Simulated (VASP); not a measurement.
# Ti (I4/mmm) in VASP: notebook, part 2 of 2

VASP 6.6.1.

## (3) Single point, r2SCAN (strain -0.025 along x and y, +0.025 along z)

POSCAR

```
Ti
1.0
   -1.5999750000      1.5999750000      1.6820250000
    1.5999750000     -1.5999750000      1.6820250000
    1.5999750000      1.5999750000     -1.6820250000
Ti
1
Direct
    0.0000000000      0.0000000000      0.0000000000
```

INCAR.step1

```
SYSTEM = Ti
  ALGO = Normal
  EDIFF = 1E-4
  ENCUT = 520
  GGA = PE
  ISMEAR = 0
  LASPH = .True.
  LCHARG = .False.
  LREAL = .False.
  LWAVE = .True.
  NBANDS = 12
  NELM = 100
  PREC = Accurate
  SIGMA = 0.15
```

INCAR.step2

```
SYSTEM = Ti
  ALGO = Normal
  EDIFF = 1E-6
  ENCUT = 520
  ISIF = 2
  ISMEAR = 0
  ISTART = 1
  LASPH = .True.
  LCHARG = .True.
  LELF = .True.
  LMIXTAU = .True.
  LREAL = .False.
  LVHAR = .True.
  LWAVE = .False.
  METAGGA = R2SCAN
  NBANDS = 12
  NELM = 100
  PREC = Accurate
  SIGMA = 0.15
```

KPOINTS

```
k-points
0
Gamma
  20 20 20
  0 0 0
```

Potentials or basis: VASP PAW PBE potentials, release 64 (Ti_sv).

The run is started by

```bash
$ cat potpaw_PBE.64/Ti_sv/POTCAR > POTCAR
$ cp INCAR.step1 INCAR
$ mpirun -np 1 vasp_std > vasp.out
$ cp INCAR.step2 INCAR
$ mpirun -np 1 vasp_std > vasp.out
```

OUTCAR:

```text
SYSTEM = Ti
   EDIFF = 1E-6
   ENCUT = 520
   ISIF = 2
   ISMEAR = 0
   ISTART = 1
   LASPH = .True.
   LREAL = .False.
   METAGGA = R2SCAN
   NELM = 100
   PREC = Accurate

 ion  position               nearest neighbor table
   1  0.000  0.000  0.000-

  LATTYP: Found a body centered tetragonal cell.
 ALAT       =     3.1999500000
 C/A-ratio  =     1.0512820513

  Lattice vectors:

 A1 = (  -1.5999750000,   1.5999750000,   1.6820250000)
 A2 = (   1.5999750000,  -1.5999750000,   1.6820250000)
 A3 = (   1.5999750000,   1.5999750000,  -1.6820250000)

Analysis of symmetry for initial positions (statically):
=====================================================================
 Subroutine PRICEL returns:
 Original cell was already a primitive cell.

 Routine SETGRP: Setting up the symmetry group for a
 body centered tetragonal supercell.

 Subroutine GETGRP returns: Found 16 space group operations
 (whereof 16 operations were pure point group operations)
 out of a pool of 16 trial point group operations.

The static configuration has the point symmetry D_4h.

Analysis of symmetry for dynamics (positions and initial velocities):
=====================================================================
 Subroutine PRICEL returns:
 Original cell was already a primitive cell.

 Routine SETGRP: Setting up the symmetry group for a
 body centered tetragonal supercell.

 Subroutine GETGRP returns: Found 16 space group operations
 (whereof 16 operations were pure point group operations)
 out of a pool of 16 trial point group operations.

The dynamic configuration has the point symmetry D_4h.

 Subroutine INISYM returns: Found 16 space group operations
 (whereof 16 operations are pure point group operations),
 and found     1 'primitive' translations

----------------------------------------------------------------------------------------

[... 115 lines left out ...]
   METAGGA = R2SCAN    functional components
   LHFCALC =     F    Hartree Fock is set to
   AEXX    =    0.0000 exact exchange contribution
   IVDW    =     0    specifies the selected vdW correction
   LEPSILON=     F    determine dielectric tensor
   LRPA    =     F    only Hartree local field effects (RPA)
 non-spin polarized calculation
 Gauss-broadening in eV      SIGMA  =   0.15
  energy-cutoff  :      520.00
  volume of cell :       17.22
 maximum number of plane-waves:       476
 NGX is ok and might be reduce to    24

 number of electron      12.0000000 magnetization

 Free energy of the ion-electron system (eV)
  ---------------------------------------------------
  ext. energy  EPLUGINS =         0.00000000
  ---------------------------------------------------
  free energy    TOTEN  =       -12.82907453 eV

  energy without entropy =      -12.80399800  energy(sigma->0) =      -12.81653627

 E-fermi :   8.2174     XC(G=0): -12.4432

 val. band max:        8.2153658653   @ k =  -0.4000   0.2000   0.0500
 cond. band min:       8.2208628503   @ k =  -0.3000  -0.4500   0.1000
 fundamental gap:      0.0054969850
 Fermi energy:         8.2173800368

 k-point     1 :       0.0000    0.0000    0.0000
  band No.  band energies     occupation
      1     -50.6872      2.00000
      2     -25.4815      2.00000
      3     -25.4815      2.00000
      4     -25.4780      2.00000
      5       1.8512      2.00000
      6       9.2417      0.00000
      7       9.2417      0.00000
      8       9.6289      0.00000
      9      10.9126      0.00000
     10      11.3576      0.00000
     11      25.7574      0.00000
     12      26.6937      0.00000
[... 331 lines left out ...]
 k-point    24 :      -0.3500    0.0500   -0.0000
  band No.  band energies     occupation
      1     -50.5840      2.00000
      2     -26.0093      2.00000
      3     -25.6366      2.00000
      4     -25.4885      2.00000
      5       4.8153      2.00000
      6       8.3653      0.16321
      7       8.3961      0.09203
      8      10.7882      0.00000
      9      11.4465      0.00000
     10      11.6768      0.00000
     11      20.2814      0.00000
     12      23.5551      0.00000

 [... further k-points ...]

------------------------ aborting loop because EDIFF is reached ----------------------------------------

  FORCE on cell =-STRESS in cart. coord.  units (eV):
  Direction    XX          YY          ZZ          XY          YZ          ZX
  --------------------------------------------------------------------------------------
  -------------------------------------------------------------------------------------
  Total       -0.0270461     -0.0270461      0.1554197      0.0000000      0.0000000      0.0000000
  in kB       -2.5159178     -2.5159178     14.4576549      0.0000000      0.0000000      0.0000000
  external PRESSURE =       3.1419398 kB  Pullay stress =       0.0000000 kB

 VOLUME and BASIS-vectors are now :
 -----------------------------------------------------------------------------
  energy-cutoff  :      520.00
  volume of cell :       17.22
      direct lattice vectors                 reciprocal lattice vectors
    -1.599975000  1.599975000  1.682025000     0.000000000  0.312504883  0.297260742
     1.599975000 -1.599975000  1.682025000     0.312504883  0.000000000  0.297260742
     1.599975000  1.599975000 -1.682025000     0.312504883  0.312504883  0.000000000

 POSITION                                       TOTAL-FORCE (eV/Angst)
 -----------------------------------------------------------------------------------
      0.00000      0.00000      0.00000         0.000000     -0.000000      0.000000
 -----------------------------------------------------------------------------------
    total drift:                               -0.000000     -0.000000      0.000000

  FREE ENERGIE OF THE ION-ELECTRON SYSTEM (eV)
  ---------------------------------------------------
  free  energy   TOTEN  =       -12.8290745332 eV

  energy  without entropy=      -12.8039979995  energy(sigma->0) =      -12.81653627
```

OUTCAR.step1:

```text
SYSTEM = Ti
   EDIFF = 1E-4
   ENCUT = 520
   GGA = PE
   ISMEAR = 0
   LASPH = .True.
[... 579 lines left out ...]
 -----------------------------------------------------------------------------------
      0.00000      0.00000      0.00000         0.000000     -0.000000      0.000000
 -----------------------------------------------------------------------------------
    total drift:                               -0.000000      0.000000      0.000000

  FREE ENERGIE OF THE ION-ELECTRON SYSTEM (eV)
  ---------------------------------------------------
  free  energy   TOTEN  =        -7.7394771094 eV

  energy  without entropy=       -7.7133160650  energy(sigma->0) =       -7.72639659
```

OSZICAR.step1:

```text
N       E                     dE             d eps       ncg     rms          rms(c)
DAV:   1     0.869138724742E+02    0.86914E+02   -0.65484E+03 15412   0.120E+03
DAV:   2    -0.448877302521E+01   -0.91403E+02   -0.89036E+02 15668   0.296E+02
DAV:   3    -0.867356226726E+01   -0.41848E+01   -0.41345E+01 21376   0.650E+01
DAV:   4    -0.876264277808E+01   -0.89081E-01   -0.88994E-01 17244   0.817E+00
DAV:   5    -0.876475890757E+01   -0.21161E-02   -0.21161E-02 18156   0.112E+00    0.833E+00
DAV:   6    -0.773203140929E+01    0.10327E+01   -0.24778E+00 16696   0.222E+01    0.211E+00
DAV:   7    -0.772912529943E+01    0.29061E-02   -0.72130E-02 18292   0.288E+00    0.126E+00
DAV:   8    -0.773896979753E+01   -0.98445E-02   -0.35454E-02 16072   0.217E+00    0.102E-01
DAV:   9    -0.773942828842E+01   -0.45849E-03   -0.27293E-03 18568   0.492E-01    0.795E-02
DAV:  10    -0.773947710937E+01   -0.48821E-04   -0.22678E-04 16008   0.168E-01
   1 F= -.77394771E+01 E0= -.77263966E+01  d E =-.261610E-01
```

It took 4.6 min on 1 thread of AMD EPYC 9R45 (Zen 5), shared host; peak memory 0.22 GiB.

Results:

```yaml
Free_energy: -12.8291 eV
Pressure: 0.3 GPa
Band_gap_on_the_k_mesh: zero (bands 6 and 7 overlap by 1.75 eV)
```

Levels at points of the mesh, in eV from the Fermi level:
```
           k point  band 4  band 5  band 6  band 7  band 8  band 9
(0.00, 0.00, 0.00)  -33.70   -6.37    1.02    1.02    1.41    2.70
(0.50, 0.00, 0.00)  -33.70   -2.61   -0.18    0.87    2.72    3.33
(0.50, 0.50, 0.00)  -33.73   -2.60   -0.65    1.23    3.23    3.42
(0.50, 0.50, 0.50)  -34.16   -2.37   -2.24    4.12    4.18    4.18
```

Caveat: the cell differs from its parent crystal (strain -0.025 along x and y, +0.025 along z); the PAW data sets were made with another functional, which shifts forces and pressure a little.

## (4) Single point, r2SCAN (strain +0.000 along x and y, -0.025 along z)

POSCAR

```
Ti
1.0
   -1.6410000000      1.6410000000      1.5999750000
    1.6410000000     -1.6410000000      1.5999750000
    1.6410000000      1.6410000000     -1.5999750000
Ti
1
Direct
    0.0000000000      0.0000000000      0.0000000000
```

INCAR.step1

```
SYSTEM = Ti
PREC     = Accurate       ! precision mode
ENCUT    = 520            ! plane-wave cutoff, eV
ISMEAR   = 0              ! smearing method
SIGMA    = 0.15           ! smearing width, eV
LREAL    = .False.        ! projectors in reciprocal space
LASPH    = .True.         ! aspherical terms in the spheres
NELM     = 100            ! most SCF steps
NBANDS   = 12             ! bands
GGA      = PE             ! functional
ALGO     = Normal         ! electronic algorithm
EDIFF    = 1E-4           ! SCF threshold, eV
LWAVE    = .True.         ! write WAVECAR
LCHARG   = .False.        ! write CHGCAR
```

INCAR.step2

```
SYSTEM = Ti
PREC     = Accurate       ! precision mode
ENCUT    = 520            ! plane-wave cutoff, eV
EDIFF    = 1E-6           ! SCF threshold, eV
ISMEAR   = 0              ! smearing method
SIGMA    = 0.15           ! smearing width, eV
LREAL    = .False.        ! projectors in reciprocal space
LASPH    = .True.         ! aspherical terms in the spheres
NELM     = 100            ! most SCF steps
ALGO     = Normal         ! electronic algorithm
ISIF     = 2              ! what is computed and relaxed
LWAVE    = .False.        ! write WAVECAR
LCHARG   = .False.        ! write CHGCAR
METAGGA  = R2SCAN         ! meta-GGA
LMIXTAU  = .True.       
NBANDS   = 12             ! bands
ISTART   = 1
```

KPOINTS

```
regular mesh
0
Gamma
  20 20 20
  0 0 0
```

The run is started by

```bash
$ cat potpaw_PBE.64/Ti_sv/POTCAR > POTCAR
$ cp INCAR.step1 INCAR
$ mpirun -np 1 vasp_std > vasp.out
$ cp INCAR.step2 INCAR
$ mpirun -np 1 vasp_std > vasp.out
```

Run time: 5.4 min. Hardware: 1 thread of AMD EPYC 9R45 (Zen 5), shared host; peak memory 0.22 GiB.

Results (log left out):

```
Free energy            : -12.8269 eV
Pressure               : 0.2 GPa
Band gap on the k mesh : zero (bands 6 and 7 overlap by 1.80 eV)
```

Stress tensor (GPa, compression positive):
```
 0.54  0.00  0.00
 0.00  0.54  0.00
 0.00  0.00 -0.53
```

Levels at points of the mesh, in eV from the Fermi level:
| k point | band 3 | band 4 | band 5 | band 6 | band 7 | band 8 | band 9 | band 10 |
| --- | --- | --- | --- | --- | --- | --- | --- | --- |
| (0.00, 0.00, 0.00) | -33.69 | -33.69 | -6.36 | 1.01 | 1.22 | 1.22 | 2.82 | 3.06 |
| (0.50, 0.00, 0.00) | -33.91 | -33.70 | -2.60 | -0.42 | 1.05 | 3.00 | 3.37 | 4.53 |
| (0.50, 0.50, 0.00) | -33.90 | -33.69 | -2.61 | -0.18 | 0.86 | 2.80 | 3.26 | 4.51 |
| (0.50, 0.50, 0.50) | -34.18 | -34.15 | -2.33 | -2.27 | 4.15 | 4.15 | 4.18 | 8.56 |

Caveat: the cell differs from its parent crystal (strain +0.000 along x and y, -0.025 along z); the PAW data sets were made with another functional, which shifts forces and pressure a little.

## (5) Summary

| cell | gap on the mesh (eV) | pressure (GPa) |
| --- | --- | --- |
| a = 2.795 Å, angles 110.2, 110.2, 108.1°, 1 atom | none | 3.1 |
| a = 2.819 Å, angles 110.8, 110.8, 106.7°, 1 atom | none | 0.3 |
| a = 2.819 Å, angles 108.8, 108.8, 110.8°, 1 atom | none | 0.2 |

Alike in all rows: task single point; level r2SCAN; potentials or basis VASP PAW PBE potentials, release 64 (Ti_sv); no spin polarisation; k mesh 20 × 20 × 20; cutoff (eV) 520; smearing gaussian 0.15 eV.

Caveats: the PAW data sets were made with another functional, which shifts forces and pressure a little; the cell stands under pressure (at least some runs).

Total energies depend on the potentials used, so only differences within one code and one set of settings carry meaning.
